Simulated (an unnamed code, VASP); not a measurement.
AlPH in VASP and in the unnamed code

```
Al P H
1.0
     3.92631    0.00000    0.00000
    -1.96315    3.40028    0.00000
     0.00000    0.00000   17.00875
Al P H
1 1 1
Direct
  0.33333 0.66667 0.23569
  0.66667 0.33333 0.23517
  0.44444 0.55556 0.42794
```

Alike in both runs: task single point; functional PBE; dispersion D3(BJ); k mesh 9 × 9 × 1; occupations gaussian, width 0.05 eV; collinear spin.

|  | VASP | unnamed code |
| --- | --- | --- |
| version | VASP 6.6.1 | unnamed code |
| potentials or method | VASP PAW PBE potentials, release 64 (Al, P, H), cutoff 400 eV | scalar-relativistic, plane waves, PAW |
| valence electrons in the cell | 9 | 9 |

```csv
,VASP,unnamed code,unnamed code less VASP
gap on the k mesh at the Fermi level (eV),2.00,2.00,-0.002
least direct gap on the mesh (eV),2.46,2.46,+0.001
rms of the force components (eV/Å),0.030,0.030,0.0000
net moment per atom (μB),0.33,0.33,0.000
size of the moment on the site where the two differ most (μB),0.38,0.90,+0.521
```

Site moments also hang on the region over which each program counts them. Atom by atom the forces differ by 0.000 eV/Å (rms over components). The unnamed code's warnings: stability check not made.

Time and hardware:

|  | VASP | unnamed code |
| --- | --- | --- |
| wall time | not given | 36 s |
| run on | 1 core | 1 thread |
| processor | Intel Xeon 8259CL | Arm Neoverse N1 |
| launch command | `mpirun -np 1 vasp_std > vasp.out` | `dft run input.yaml --threads 1 --pin off --max-ram 3072MiB --backend cpu --events-out ev --progress --plain --runs-dir out` |

Each time is that of a single run on a shared host, so it is rough. A time includes anything else that the run computed. The unnamed code was a development build.
